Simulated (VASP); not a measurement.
Ti, 3 atoms in the cell. It takes space group P6/mmm (No. 191, hexagonal). The conventional cell has a = 4.515 Å, b = 4.515 Å, c = 2.799 Å, α = 90.00°, β = 90.00°, γ = 120.00°. Within 3.7 Å of Ti (site symmetry 6/mmm) lie 14 Ti at 2.80 to 2.96 Å. Within 3.4 Å of Ti (site symmetry -6m2) lie 11 Ti at 2.61 to 2.96 Å. This isn't the form of Ti at room conditions, which is hcp.

- Program: VASP 6.6.1
- Task: single point
- Functional: PBEsol
- Potentials or basis: VASP PAW PBE potentials, release 64 (Ti_sv)
- Cutoff: 500 eV
- k mesh: 12 × 12 × 16
- Occupations: gaussian, width 0.1 eV
- Spin: no spin polarisation
- Dipole correction: no
- Further INCAR settings: ALGO = Normal; EDIFF = 1e-06; NBANDS = 25

Potentials or basis: VASP PAW PBE potentials, release 64 (Ti_sv).

The run is started by

```console
$ cat potpaw_PBE.64/Ti_sv/POTCAR > POTCAR
$ mpirun -np 1 vasp_std > vasp.out
```

Hardware: 1 thread of Intel Xeon 8481C, on a shared host.

Q: Estimate the wall time of this run.

A: Run time: 2.9 min on 1 thread of Intel Xeon 8481C, on a shared host, peak memory 0.27 GiB. Counts: scf iterations 15, k points 171.
